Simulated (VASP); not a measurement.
# Ti2TeS (P-3m1) in VASP: electric field gradients with PBE

Aim: the electric field gradients of Ti2TeS with PBE.

Program: VASP 6.6.1. These are calculated values, not measurements. Logs are shortened: lines on timing, memory, paths and dates and some standing lists are left out, and cuts for length are marked.

### 1 The cell of the first run

Symmetry: P-3m1, No. 164, trigonal system. Conventional cell: a = 3.533 Å, b = 3.533 Å, c = 6.832 Å, α = 90.00°, β = 90.00°, γ = 120.00°. Ti (site symmetry 3m) has 3 S at 2.41 Å and 3 Te at 2.95 Å and 3 Ti at 3.28 Å within 3.3 Å. Te (site symmetry -3m) has 6 Ti at 2.95 Å and 2 S at 3.42 Å and 6 Te at 3.53 Å within 3.9 Å. Within 3.2 Å of S (site symmetry -3m) lie 6 Ti at 2.41 Å.

### 2 Electric field gradients, PBE

File INCAR:

```
SYSTEM = Ti2TeS
PREC = Accurate
ENCUT = 520
EDIFF = 1E-8
ISMEAR = -1
SIGMA = 0.15
LREAL = .FALSE.
LASPH = .TRUE.
NELM = 60
ALGO = Normal
ISIF = 2
LWAVE = .FALSE.
LCHARG = .FALSE.
GGA = PE
LEFG = .TRUE.
NBANDS = 26
```

File KPOINTS:

```
Automatic mesh
0
G
  15 15 6
  0 0 0
```

File POSCAR:

```
Ti2TeS
1.0
    3.5331070434      0.0000000000      0.0000000000
   -1.7665535217      3.0597604539      0.0000000000
    0.0000000000      0.0000000000      6.8317908220
Ti Te S
2 1 1
Direct
    0.3333333333      0.6666666667      0.1882429243
    0.6666666667      0.3333333333      0.8117570757
    0.0000000000      0.0000000000      0.5000000000
    0.0000000000      0.0000000000      0.0000000000
```

Potentials or basis: VASP PAW PBE potentials, release 64 (Ti_sv, Te, S).

On the command line:

```sh
$ cat potpaw_PBE.64/Ti_sv/POTCAR potpaw_PBE.64/Te/POTCAR potpaw_PBE.64/S/POTCAR > POTCAR
$ mpirun -np 1 vasp_std > vasp.out
```

OUTCAR:

```text
SYSTEM = Ti2TeS
   PREC = Accurate
   ENCUT = 520
   EDIFF = 1E-8
   ISMEAR = -1
   LREAL = .FALSE.
   LASPH = .TRUE.
   NELM = 60
   ISIF = 2
   GGA = PE

 ion  position               nearest neighbor table
   1  0.333  0.667  0.188-   4 2.41   4 2.41   4 2.41   3 2.95   3 2.95   3 2.95
   2  0.667  0.333  0.812-   4 2.41   4 2.41   4 2.41   3 2.95   3 2.95   3 2.95
   3  0.000  0.000  0.500-   1 2.95   2 2.95   2 2.95   1 2.95   2 2.95   1 2.95
   4  0.000  0.000  0.000-   1 2.41   2 2.41   2 2.41   1 2.41   2 2.41   1 2.41

  LATTYP: Found a hexagonal cell.
 ALAT       =     3.5331070434
 C/A-ratio  =     1.9336495436

  Lattice vectors:

 A1 = (   3.5331070434,   0.0000000000,   0.0000000000)
 A2 = (  -1.7665535217,   3.0597604539,   0.0000000000)
 A3 = (   0.0000000000,   0.0000000000,   6.8317908220)

Analysis of symmetry for initial positions (statically):
=====================================================================
 Subroutine PRICEL returns:
 Original cell was already a primitive cell.

 Routine SETGRP: Setting up the symmetry group for a
 hexagonal supercell.

 Subroutine GETGRP returns: Found 12 space group operations
 (whereof 12 operations were pure point group operations)
 out of a pool of 24 trial point group operations.

The static configuration has the point symmetry D_3d.

Analysis of symmetry for dynamics (positions and initial velocities):
=====================================================================
 Subroutine PRICEL returns:
 Original cell was already a primitive cell.

 Routine SETGRP: Setting up the symmetry group for a
 hexagonal supercell.

 Subroutine GETGRP returns: Found 12 space group operations
 (whereof 12 operations were pure point group operations)
 out of a pool of 24 trial point group operations.

The dynamic configuration has the point symmetry D_3d.

 Subroutine INISYM returns: Found 12 space group operations
 (whereof 12 operations are pure point group operations),
 and found     1 'primitive' translations

----------------------------------------------------------------------------------------

[... 139 lines left out ...]
  ---------------------------------------------------
  free energy    TOTEN  =       -26.51113508 eV

  energy without entropy =      -26.20864425  energy(sigma->0) =      -26.35988966

 E-fermi :   9.5486     XC(G=0): -11.1206

 val. band max:        9.5451420399   @ k =  -0.1333  -0.4667   0.3333
 cond. band min:       9.5507733685   @ k =   0.4000   0.0667   0.5000
 fundamental gap:      0.0056313287
 Fermi energy:         9.5486481493

 k-point     1 :       0.0000    0.0000    0.0000
  band No.  band energies     occupation
      1     -47.8337      2.00000
      2     -47.8173      2.00000
      3     -24.2264      2.00000
      4     -24.0940      2.00000
      5     -24.0913      2.00000
      6     -24.0913      2.00000
[... 685 lines left out ...]
     25      12.0734      0.00000
     26      12.7655      0.00000

 [... further k-points ...]

------------------------ aborting loop because EDIFF is reached ----------------------------------------

  FORCE on cell =-STRESS in cart. coord.  units (eV):
  Direction    XX          YY          ZZ          XY          YZ          ZX
  --------------------------------------------------------------------------------------
  -------------------------------------------------------------------------------------
  Total        0.0341322      0.0341322      0.0350393      0.0000000     -0.0000000     -0.0000000
  in kB        0.7404513      0.7404513      0.7601278      0.0000000     -0.0000000     -0.0000000
  external PRESSURE =       0.7470101 kB  Pullay stress =       0.0000000 kB

 VOLUME and BASIS-vectors are now :
 -----------------------------------------------------------------------------
  energy-cutoff  :      520.00
  volume of cell :       73.85
      direct lattice vectors                 reciprocal lattice vectors
     3.533107043  0.000000000  0.000000000     0.283036995  0.163411485  0.000000000
    -1.766553522  3.059760454  0.000000000     0.000000000  0.326822970  0.000000000
     0.000000000  0.000000000  6.831790822     0.000000000  0.000000000  0.146374505

 POSITION                                       TOTAL-FORCE (eV/Angst)
 -----------------------------------------------------------------------------------
     -0.00000      2.03984      1.28604         0.000000     -0.000000      0.015909
      1.76655      1.01992      5.54575        -0.000000      0.000000     -0.015909
      0.00000      0.00000      3.41590         0.000000      0.000000      0.000000
      0.00000      0.00000      0.00000         0.000000      0.000000      0.000000
 -----------------------------------------------------------------------------------
    total drift:                                0.000000     -0.000000      0.000000

  FREE ENERGIE OF THE ION-ELECTRON SYSTEM (eV)
  ---------------------------------------------------
  free  energy   TOTEN  =       -26.5111350783 eV

  energy  without entropy=      -26.2086442473  energy(sigma->0) =      -26.35988966

 Electric field gradients (V/A^2)
---------------------------------------------------------------------
 ion       V_xx      V_yy      V_zz      V_xy      V_xz      V_yz
---------------------------------------------------------------------
   1       2.354     2.355    -4.709     0.000     0.000    -0.000
   2       2.354     2.355    -4.709     0.000     0.000    -0.000
   3     -22.641   -22.641    45.282     0.000    -0.000     0.000
   4       5.945     5.945   -11.890    -0.000    -0.000     0.000
---------------------------------------------------------------------

 Electric field gradients after diagonalization (V/A^2)
 (convention: |V_zz| > |V_xx| > |V_yy|)
----------------------------------------------------------------------
 ion       V_xx      V_yy      V_zz     asymmetry (V_yy - V_xx)/ V_zz
----------------------------------------------------------------------
   1       2.355     2.354    -4.709       0.000
   2       2.355     2.354    -4.709       0.000
   3     -22.641   -22.641    45.282       0.000
   4       5.945     5.944   -11.890       0.000
----------------------------------------------------------------------

           NMR quadrupolar parameters

 Cq : quadrupolar parameter    Cq=e*Q*V_zz/h
 eta: asymmetry parameters     (V_yy - V_xx)/ V_zz
 Q  : nuclear electric quadrupole moment in mb (millibarn)
----------------------------------------------------------------------
 ion       Cq(MHz)       eta       Q (mb)
----------------------------------------------------------------------
   1      -0.011       0.000       1.000
   2      -0.011       0.000       1.000
   3       0.109       0.000       1.000
   4      -0.029       0.000       1.000
----------------------------------------------------------------------
```

stdout:

```text
POSCAR found type information on POSCAR TiTeS
 POSCAR found :  3 types and       4 ions
 scaLAPACK will be used
 LDA part: xc-table for (Slater+PW92), standard interpolation
 POSCAR, INCAR and KPOINTS ok, starting setup
 FFT: planning ... GRIDC
 FFT: planning ... GRID_SOFT
 FFT: planning ... GRID
 WAVECAR not read
 entering main loop
ion   1

ion   2

ion   3

ion   4
```

It took 7.5 min on 1 thread of Intel Xeon 8481C, shared host; peak memory 0.4 GiB.

Results:

* Free energy: -26.5111 eV
* Pressure: 0.1 GPa
* Largest force: 0.016 eV/Å
* Band gap on the k mesh: zero (bands 18 and 19 overlap by 0.57 eV)
* Largest electric field gradient by atom: Ti -4.7; Te +45.3; S -11.9 V/Å²

Forces in eV/Å, atoms in the order of the input:
```
Ti   0.000  0.000  0.016
Ti   0.000  0.000 -0.016
Te   0.000  0.000  0.000
S    0.000  0.000  0.000
```

Levels at points of the mesh, in eV from the Fermi level:
```csv
k point,band 14,band 15,band 16,band 17,band 18,band 19,band 20,band 21,band 22,band 23
"(0.00, 0.00, 0.00)",-2.96,-0.81,-0.61,-0.61,-0.26,-0.26,-0.04,-0.04,1.52,2.25
"(0.00, 0.00, 0.50)",-4.79,-1.17,-1.17,-0.35,0.03,0.03,0.89,0.89,1.54,1.92
```

Electric field gradients, principal values (V/Å²):
```
atom    least   middle  greatest (by size)
1 Ti    2.354    2.355              -4.709
2 Ti    2.354    2.355              -4.709
3 Te  -22.641  -22.641              45.282
 4 S    5.944    5.945             -11.890
```

Caveat: without QUAD_EFG the Cq values of the log hold for a quadrupole moment of 1 mb, not for the nuclei; spin-orbit coupling is left out, which moves the levels of the heavy elements.
